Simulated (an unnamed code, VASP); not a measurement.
# One calculation of SrBrCl, two programs

```xyz
3
Lattice="3.9226 0.0000 0.0000 -1.9613 3.3971 0.0000 0.0000 0.0000 32.0000" Properties=species:S:1:pos:R:3 pbc="T T T"
Sr    0.0000    0.0000   16.0000
Cl    0.0000    2.2647   17.8413
Br    0.0000    2.2647   14.1587
```

Alike in both runs: task single point; functional PBE; dispersion D3(BJ); k mesh 6 × 6 × 1; occupations gaussian, width 0.1 eV; no spin polarisation.

|  | VASP | unnamed code |
| --- | --- | --- |
| version | VASP 6.6.1 | unnamed code |
| potentials or method | VASP PAW PBE potentials, release 64 (Sr_sv, Cl, Br) | scalar-relativistic, plane waves, PAW |
| plane-wave cutoff (eV) | 400 | 420 |
| valence electrons in the cell | 24 | 24 |

|  | VASP | unnamed code | unnamed code less VASP |
| --- | --- | --- | --- |
| gap on the k mesh at the Fermi level (eV) | 4.51 | 4.53 | +0.013 |
| least direct gap on the mesh (eV) | 4.70 | 4.71 | +0.009 |
| rms of the force components (eV/Å) | 0.493 | 0.490 | -0.0028 |

Atom by atom the forces differ by 0.014 eV/Å (rms over components).
